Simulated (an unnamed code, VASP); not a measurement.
C: VASP beside the unnamed code

File INCAR:

```
ALGO     = Normal         # electronic algorithm
EDIFF    = 1E-6           # SCF threshold, eV
EDIFFG   = -0.005         # ionic threshold
ENCUT    = 600            # plane-wave cutoff, eV
GGA      = PE             # functional
IBRION   = 2              # ionic algorithm
ISIF     = 3              # what is computed and relaxed
ISMEAR   = 0              # smearing method
LASPH    = True           # aspherical terms in the spheres
LCHARG   = False          # write CHGCAR
LREAL    = False          # projectors in reciprocal space
LWAVE    = False          # write WAVECAR
NELM     = 100            # most SCF steps
NSW      = 70             # ionic steps
PREC     = Accurate       # precision mode
SIGMA    = 0.1            # smearing width, eV
```

File KPOINTS:

```
k-points
0
Gamma
  21 21 6
```

Contents of POSCAR:

```
C
1.0
    2.4649634493      0.0000000000      0.0000000000
   -1.2324817246      2.1347209665      0.0000000000
    0.0000000000      0.0000000000      6.7405393636
C
4
Direct
    0.0000000000      0.0000000000      0.0025000117
    0.0000000000      0.0000000000      0.5025000117
    0.3333333333      0.6666666667      0.0024999883
    0.6666666667      0.3333333333      0.5024999883
```

Input for the unnamed code:

```yaml
crystal:
  lattice:
    - [2.4649634493, 0.0, 0.0]
    - [-1.2324817246, 2.1347209665, 0.0]
    - [0.0, 0.0, 6.7405393636]
  atoms:
    - { symbol: C, position: [0.0, 0.0, 0.0025000117] }
    - { symbol: C, position: [0.0, 0.0, 0.5025000117] }
    - { symbol: C, position: [0.3333333333, 0.6666666667, 0.0024999883] }
    - { symbol: C, position: [0.6666666667, 0.3333333333, 0.5024999883] }
basis:
  ecutwfc: 420
kpoints:
  mp_grid: { grid: [21, 21, 6] }
hamiltonian:
  xc: pbe
scf:
  occupations: { method: gaussian, width: 0.1 }
output:
  forces: true
  stress: true
  eigenvalues: true
  write_density: true
  write_potential: true
  elf: true
  volumetric_format: npy
relax:
  adjacent_minimum: "off"
  f_tol: 0.005
  max_steps: 50
  cell: { stress_tol: 0.05 }
```

Alike in both runs: task relaxation of cell and atoms; functional PBE; k mesh 21 × 21 × 6; occupations gaussian, width 0.1 eV; no spin polarisation.

```csv
,VASP,unnamed code
version,VASP 6.6.1,unnamed code
potentials or method,"VASP PAW PBE potentials, release 64 (C)","scalar-relativistic, plane waves, PAW"
plane-wave cutoff (eV),600,420
valence electrons in the cell,16,16
```

```tsv
	VASP	unnamed code	unnamed code less VASP
gap on the k mesh at the Fermi level, each at its own relaxed structure (eV)	none	none	-
relaxed volume (Å³/atom)	10.41	11.23	+0.825
relaxed length of the cell vector where the two differ most in proportion (Å)	7.898	8.529	+0.6307
```

A gap of «none» marks a metal or a gap that the smearing closes. One of these differences is far larger than is usual between the two programs; its cause wasn't traced.

Noted on VASP's run: the volume moved by over 15 %.

Time and hardware:

|  | VASP | unnamed code |
| --- | --- | --- |
| wall time | not given | 192 s |
| run on | 1 core | 1 thread |
| processor | Intel Xeon Platinum 8488C (Sapphire Rapids) | not recorded |
| launch command | `mpirun -np 1 vasp_std > vasp.out` | `dft run input.yaml --threads 1 --pin off --max-ram 2560MiB --backend cpu --events-out ev --progress --plain --runs-dir out` |

Each time is that of a single run on a host shared with other jobs, which can slow it. The unnamed code's time covers its whole relaxation, of 26 steps. The unnamed code was a development build.
